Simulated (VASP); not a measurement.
# HF in VASP: a series of runs

HF is run at these levels: PBE+D3(BJ); tasks: single point.

Everything below comes from runs of VASP 6.6.1. Logs are shortened: lines on timing, memory, paths and dates and some standing lists are left out, and cuts for length are marked.

## 1. The cell of the first run

The cell holds a disordered packing, 24 atoms: a = 7.161 Å, b = 7.161 Å, c = 7.161 Å, α = 90.00°, β = 90.00°, γ = 90.00°.

## 2. Single point, PBE+D3(BJ)

Input file INCAR:

```
SYSTEM = HF
PREC = Accurate
ENCUT = 520
EDIFF = 1E-6
ISMEAR = -1
SIGMA = 0.02
LREAL = .False.
LASPH = .True.
NELM = 120
ALGO = Normal
ISIF = 2
LWAVE = .False.
LCHARG = .True.
GGA = PE
IVDW = 12
LELF = .True.
LVHAR = .True.
NBANDS = 66
GGA_COMPAT = .False.
```

Input file KPOINTS:

```
Automatic mesh
0
Gamma
  1 1 1
  0 0 0
```

Input file POSCAR:

```
HF
1.0
    7.1608990000      0.0000000000      0.0000000000
    0.0000000000      7.1608990000      0.0000000000
    0.0000000000      0.0000000000      7.1608990000
F H
12 12
Direct
    1.0077697140      0.5288933121      0.1707573039
    0.9417998436      0.1737164664      0.1381450481
    0.1930559246      0.6975255230      0.9211270424
    0.5815756459      0.4245866950      0.8917963117
    0.4880634027      0.6571095045      0.6408219797
    0.6029603599     -0.0712086400      0.1501457079
    0.1066363875      0.8561836288      0.6198467255
    0.1611526676      0.2942467666      0.6314526784
    0.8902909386      0.4784473478      0.7482583335
    0.5874444432      0.9853658112      0.7933653964
    0.8031553060      0.9060187754      0.4452256190
    0.3779479638      0.4425752842      0.4032088673
    1.0742306878      0.5920897893      0.0718418719
    0.9675551153      0.3038387936      0.1501335997
    0.1409028952      0.7575421078      0.8113305565
    0.5146875850      0.5125901832      0.8143618697
    0.4473998282      0.5823692200      0.5305821263
    0.6047688642     -0.0428514726      0.0192291790
   -0.0063982066      0.8741906633      0.5480673450
    0.0489005060      0.3565651915      0.6761434406
    0.7738865374      0.4421884062      0.8103195734
    0.5543436706      0.8827091145      0.7152666683
    0.7680622271      0.9359484885      0.3187070349
    0.2812420925      0.3789050396      0.4755236209
```

Potentials or basis: VASP PAW PBE potentials, release 64 (F, H).

Started as:

```console
$ cat potpaw_PBE.64/F/POTCAR potpaw_PBE.64/H/POTCAR > POTCAR
$ mpirun -np 1 vasp_gam > vasp.out
```

OUTCAR:

```text
SYSTEM = HF
   PREC = Accurate
   ENCUT = 520
   EDIFF = 1E-6
   ISMEAR = -1
   LREAL = .False.
   LASPH = .True.
   NELM = 120
   ISIF = 2
   GGA = PE
   IVDW = 12
 IVDW          = 12

 ion  position               nearest neighbor table
   1  0.008  0.529  0.171-  13 0.97
   2  0.942  0.174  0.138-  14 0.95
   3  0.193  0.698  0.921-  15 0.97
   4  0.582  0.425  0.892-  16 0.97
   5  0.488  0.657  0.641-  17 1.00
   6  0.603  0.929  0.150-  18 0.96
[... 16 lines left out ...]
  23  0.768  0.936  0.319-  11 0.96
  24  0.281  0.379  0.476-  12 0.98

  LATTYP: Found a simple cubic cell.
 ALAT       =     7.1608990000

  Lattice vectors:

 A1 = (   7.1608990000,   0.0000000000,   0.0000000000)
 A2 = (   0.0000000000,   7.1608990000,   0.0000000000)
 A3 = (   0.0000000000,   0.0000000000,   7.1608990000)

Analysis of symmetry for initial positions (statically):
=====================================================================
 Subroutine PRICEL returns:
 Original cell was already a primitive cell.

 Routine SETGRP: Setting up the symmetry group for a
 simple cubic supercell.

 Subroutine GETGRP returns: Found  1 space group operations
 (whereof  1 operations were pure point group operations)
 out of a pool of 48 trial point group operations.

The static configuration has the point symmetry C_1 .

Analysis of symmetry for dynamics (positions and initial velocities):
=====================================================================
 Subroutine PRICEL returns:
 Original cell was already a primitive cell.

 Routine SETGRP: Setting up the symmetry group for a
 simple cubic supercell.

 Subroutine GETGRP returns: Found  1 space group operations
 (whereof  1 operations were pure point group operations)
 out of a pool of 48 trial point group operations.

The dynamic configuration has the point symmetry C_1 .

 Subroutine INISYM returns: Found  1 space group operations
 (whereof  1 operations are pure point group operations),
 and found     1 'primitive' translations

----------------------------------------------------------------------------------------

                                     Primitive cell

  volume of cell :     367.2000

  direct lattice vectors                    reciprocal lattice vectors
     7.160899000  0.000000000  0.000000000     0.139647271  0.000000000  0.000000000
[... 111 lines left out ...]
   NFREE  =      0    steps in history (QN), initial steepest desc. (CG)
   ISIF   =      2    stress and relaxation
   ISYM   =      2    0-nonsym 1-usesym 2-fastsym
   POTIM  = 0.5000    time-step for ionic-motion
   TEBEG  =    0.0;   TEEND  =   0.0 temperature during run
   PSTRESS=    0.0 pullay stress
   NELECT =      96.0000    total number of electrons
   NUPDOWN=      -1.0000    fix difference up-down
   EMIN   =  10.00;   EMAX   =-10.00  energy-range for DOS
   EFERMI =   0.00;   METHOD = LEGACY
   ISMEAR =    -1;   SIGMA  =   0.02  broadening in eV -4-tet -1-fermi 0-gaus
   EFERMI_NEDOS =   21; number of points for ismear=-14 and -15
   IALGO  =     38    algorithm
   IMIX   =      4    mixing-type and parameters
     AMIX     =   0.40;   BMIX     =  1.00
     AMIX_MAG =   1.60;   BMIX_MAG =  1.00
  volume/ion in A,a.u.               =      15.30       103.25
  Fermi-wavevector in a.u.,A,eV,Ry     =   1.046802  1.978168 14.909176  1.095794
  Thomas-Fermi vector in A             =   2.181655
   LORBIT       =      0    0 simple, 1 ext, 2 COOP (PROOUT), +10 PAW based schemes
   GGA     = PE    functional components
   LHFCALC =     F    Hartree Fock is set to
   AEXX    =    0.0000 exact exchange contribution
   IVDW    =    12    specifies the selected vdW correction
   LEPSILON=     F    determine dielectric tensor
   LRPA    =     F    only Hartree local field effects (RPA)
 non-spin polarized calculation
  energy-cutoff  :      520.00
  volume of cell :      367.20
 maximum number of plane-waves:      4922
 NGX is ok and might be reduce to    54

 number of electron      95.9999994 magnetization

 Free energy of the ion-electron system (eV)
  ---------------------------------------------------
  ext. energy  EPLUGINS =         0.00000000
  ---------------------------------------------------
  free energy    TOTEN  =       -99.14835170 eV

  energy without entropy =      -99.14835170  energy(sigma->0) =      -99.14835170

 E-fermi :  -5.8539     XC(G=0):  -5.9165

 val. band max:       -6.3970041020   @ k =   0.0000   0.0000   0.0000
 cond. band min:       0.2790704686   @ k =   0.0000   0.0000   0.0000
 fundamental gap:      6.6760745706
 Fermi energy:        -5.8538568349

 k-point     1 :       0.0000    0.0000    0.0000
  band No.  band energies     occupation
      1     -28.8419      2.00000
      2     -28.4905      2.00000
      3     -28.3172      2.00000
      4     -28.2306      2.00000
      5     -28.1136      2.00000
      6     -27.9738      2.00000
[... 52 lines left out ...]
     59       5.7703      0.00000
     60       5.8672      0.00000
 [bands above 60 left out]

------------------------ aborting loop because EDIFF is reached ----------------------------------------

 Edisp (eV)   -0.49328

 E8    (eV) :    -0.0978

  FORCE on cell =-STRESS in cart. coord.  units (eV):
  Direction    XX          YY          ZZ          XY          YZ          ZX
  --------------------------------------------------------------------------------------
  -------------------------------------------------------------------------------------
  Total      -0.76702    -1.08611    -1.71131     0.02515     0.16964    -0.19780
  in kB      -3.34669    -4.73894    -7.46683     0.10973     0.74017    -0.86306
  external pressure =       -5.18 kB  Pullay stress =        0.00 kB

 VOLUME and BASIS-vectors are now :
 -----------------------------------------------------------------------------
  energy-cutoff  :      520.00
  volume of cell :      367.20
      direct lattice vectors                 reciprocal lattice vectors
     7.160899000  0.000000000  0.000000000     0.139647271  0.000000000  0.000000000
     0.000000000  7.160899000  0.000000000     0.000000000  0.139647271  0.000000000
     0.000000000  0.000000000  7.160899000     0.000000000  0.000000000  0.139647271

 POSITION                                       TOTAL-FORCE (eV/Angst)
 -----------------------------------------------------------------------------------
      0.05564      3.78735      1.22278        -0.111706     -0.120296      0.136547
      6.74413      1.24397      0.98924        -0.056341     -0.225750     -0.041964
      1.38245      4.99491      6.59610         0.024922     -0.067187      0.154022
      4.16460      3.04042      6.38606         0.096521     -0.022723      0.026926
      3.49497      4.70549      4.58886         0.055622      0.086907      0.183687
      4.31774      6.65098      1.07518         0.068869     -0.083991      0.237296
[... 16 lines left out ...]
      5.50002      6.70223      2.28223        -0.108468     -0.005925     -0.135771
      2.01395      2.71330      3.40518        -0.184278     -0.144164      0.210306
 -----------------------------------------------------------------------------------
    total drift:                               -0.004452     -0.003377      0.001205

  FREE ENERGIE OF THE ION-ELECTRON SYSTEM (eV)
  ---------------------------------------------------
  free  energy   TOTEN  =       -99.6416308441 eV

  energy  without entropy=      -99.6416308441  energy(sigma->0) =      -99.64163084
```

OSZICAR:

```text
N       E                     dE             d eps       ncg     rms          rms(c)
DAV:   1     0.956009857897E+03    0.95601E+03   -0.55347E+04   132   0.136E+03
DAV:   2    -0.220230575414E+02   -0.97803E+03   -0.95755E+03   166   0.352E+02
DAV:   3    -0.103970201819E+03   -0.81947E+02   -0.81604E+02   168   0.110E+02
DAV:   4    -0.105066019488E+03   -0.10958E+01   -0.10940E+01   160   0.143E+01
DAV:   5    -0.105078011260E+03   -0.11992E-01   -0.11985E-01   160   0.146E+00    0.167E+01
DAV:   6    -0.991534923077E+02    0.59245E+01   -0.21953E+01   160   0.198E+01    0.668E+00
DAV:   7    -0.991300544231E+02    0.23438E-01   -0.58839E-01   152   0.338E+00    0.399E+00
DAV:   8    -0.991493069666E+02   -0.19253E-01   -0.12670E-01   168   0.236E+00    0.407E-01
DAV:   9    -0.991491331232E+02    0.17384E-03   -0.23448E-02   168   0.747E-01    0.233E-01
DAV:  10    -0.991489723576E+02    0.16077E-03   -0.25674E-03   168   0.296E-01    0.105E-01
DAV:  11    -0.991485792262E+02    0.39313E-03   -0.48281E-04   168   0.198E-01    0.440E-02
DAV:  12    -0.991484203210E+02    0.15891E-03   -0.40251E-04   168   0.147E-01    0.283E-02
DAV:  13    -0.991483681116E+02    0.52209E-04   -0.81882E-05   144   0.684E-02    0.965E-03
DAV:  14    -0.991483536708E+02    0.14441E-04   -0.15786E-05   160   0.357E-02    0.734E-03
DAV:  15    -0.991483525371E+02    0.11337E-05   -0.18094E-05   144   0.285E-02    0.602E-03
DAV:  16    -0.991483517023E+02    0.83485E-06   -0.28116E-06   144   0.119E-02
   1 F= -.99641631E+02 E0= -.99641631E+02  d E =-.192615E-11
```

Run time: 49 s. Hardware: 1 thread of Intel Xeon (Emerald Rapids), shared host; peak memory 0.37 GiB.

What came out:

| Quantity | Value |
| --- | --- |
| Free energy | -99.6416 eV |
| Pressure | -0.5 GPa |
| Largest force | 0.315 eV/Å |
| Dispersion energy per atom | -0.021 eV |

Forces in eV/Å, atoms in the order of the input:
```
F   -0.112 -0.120  0.137
F   -0.056 -0.226 -0.042
F    0.025 -0.067  0.154
F    0.097 -0.023  0.027
F    0.056  0.087  0.184
F    0.069 -0.084  0.237
F    0.151 -0.086  0.113
F    0.148 -0.055 -0.196
F    0.225  0.014 -0.121
F    0.036  0.058  0.072
F    0.081 -0.018  0.126
F    0.099  0.217 -0.004
H    0.130  0.133 -0.167
H    0.051  0.260  0.030
H   -0.075  0.093 -0.172
H   -0.014  0.082 -0.084
H   -0.067 -0.119 -0.178
H    0.023  0.051 -0.191
H   -0.202  0.048 -0.134
H   -0.158  0.105  0.068
H   -0.179 -0.113  0.113
H   -0.034 -0.088 -0.048
H   -0.108 -0.006 -0.136
H   -0.184 -0.144  0.210
```

Levels at points of the mesh, in eV from the Fermi level:
| k point | band 45 | band 46 | band 47 | band 48 | band 49 | band 50 | band 51 | band 52 |
| --- | --- | --- | --- | --- | --- | --- | --- | --- |
| (0.00, 0.00, 0.00) | -1.39 | -1.28 | -0.60 | -0.54 | 6.13 | 8.95 | 9.01 | 9.42 |

Caveat: the k points lie up to 0.88 Å⁻¹ apart, too coarse for converged energies, forces and pressures.

## 3. Single point, PBE+D3(BJ)

Input file INCAR:

```
SYSTEM = HF
ALGO     = Normal         ! electronic algorithm
EDIFF    = 1E-6           ! SCF threshold, eV
ENCUT    = 520            ! plane-wave cutoff, eV
GGA      = PE             ! functional
GGA_COMPAT= .FALSE.      
ISIF     = 2              ! what is computed and relaxed
ISMEAR   = -1             ! smearing method
IVDW     = 12             ! dispersion correction
LASPH    = .TRUE.         ! aspherical terms in the spheres
LCHARG   = .TRUE.         ! write CHGCAR
LELF     = .TRUE.         ! ELF
LREAL    = .FALSE.        ! projectors in reciprocal space
LVHAR    = .TRUE.       
LWAVE    = .FALSE.        ! write WAVECAR
NBANDS   = 66             ! bands
NELM     = 120            ! most SCF steps
PREC     = Accurate       ! precision mode
SIGMA    = 0.02           ! smearing width, eV
```

Input file KPOINTS:

```
k-points
0
G
  1 1 1
  0 0 0
```

Input file POSCAR:

```
HF
1.0
    7.1608990000      0.0000000000      0.0000000000
    0.0000000000      7.1608990000      0.0000000000
    0.0000000000      0.0000000000      7.1608990000
F H
12 12
Direct
    1.0108786620      0.4244439141      0.1505537224
    0.9064783626      0.1128489593      0.0567247213
    0.2116075091      0.6567052545      0.9442250198
    0.5210658606      0.4750939791      0.8957813816
    0.4906227556      0.5918390973      0.4694382647
    0.6374060017     -0.0887318757      0.1722968024
    0.1020821548      0.8836739633      0.6912819187
    0.0646706510      0.2567834011      0.6346409857
    0.8469048369      0.4999511933      0.7461912254
    0.6382438853      1.1853958560      0.7515117864
    0.7987544581      0.8875840869      0.5220713209
    0.3335056115      0.2723959659      0.3761399232
    1.0722117432      0.5053415779      0.0634277903
    0.9551314716      0.2306553968      0.0966778054
    0.1686380439      0.7369046819      0.8397409320
    0.4098647391      0.5541343343      0.8907261504
    0.4546635834      0.4740047304      0.4219721574
    0.7359131863     -0.0101663213      0.1262550973
   -0.0192433939      0.8593474088      0.6390957337
   -0.0518649963      0.3103660588      0.6593445879
    0.7157620852      0.4989876271      0.7676410462
    0.6880141725      1.0687345262      0.7133880816
    0.7431050208      0.8836879280      0.3877306467
    0.2468684449      0.2520633233      0.4678742152
```

Potentials or basis: VASP PAW PBE potentials, release 64 (F, H).

Started as:

```console
$ cat potpaw_PBE.64/F/POTCAR potpaw_PBE.64/H/POTCAR > POTCAR
$ mpirun -np 1 vasp_gam > vasp.out
```

It took 58 s on 1 thread of Intel Xeon 8481C, shared host; peak memory 0.37 GiB.

It converged, with:

```
Free energy                : -98.8246 eV
Pressure                   : -0.3 GPa
Largest force              : 2.391 eV/Å
Dispersion energy per atom : -0.021 eV
```

Forces in eV/Å, atoms in the order of the input:
```
F   -0.005  0.143  0.153
F   -0.264 -1.094 -0.221
F   -0.096  0.123 -0.432
F   -0.672  0.765 -0.046
F    0.237  0.427  0.175
F    0.309 -0.294  0.829
F    0.395 -0.619  0.588
F    1.207 -0.786 -0.413
F    0.492  0.320 -0.192
F    0.170 -0.653 -0.224
F   -1.178  0.057 -2.080
F    1.637  0.327 -1.580
H    0.104  0.094 -0.123
H    0.135  0.777  0.150
H   -0.146  0.133  0.106
H    0.707 -0.496  0.165
H   -0.297 -0.444 -0.099
H    0.203  0.486 -0.337
H    0.000  0.072 -0.408
H   -0.912  0.901  0.312
H   -0.692 -0.130  0.326
H   -0.167  0.193 -0.134
H    0.513 -0.054  1.830
H   -1.680 -0.248  1.654
```

Stress tensor (GPa, compression positive):
```
 0.24  0.06 -1.09
 0.06  0.42  0.40
-1.09  0.40 -1.52
```

Levels at points of the mesh, in eV from the Fermi level:
```
           k point  band 45  band 46  band 47  band 48  band 49  band 50  band 51  band 52
(0.00, 0.00, 0.00)    -0.93    -0.86    -0.56    -0.53     6.02     8.44     9.00     9.13
```

Caveat: the k points lie up to 0.88 Å⁻¹ apart, too coarse for converged energies, forces and pressures; the atoms stand as in a frame of molecular dynamics.
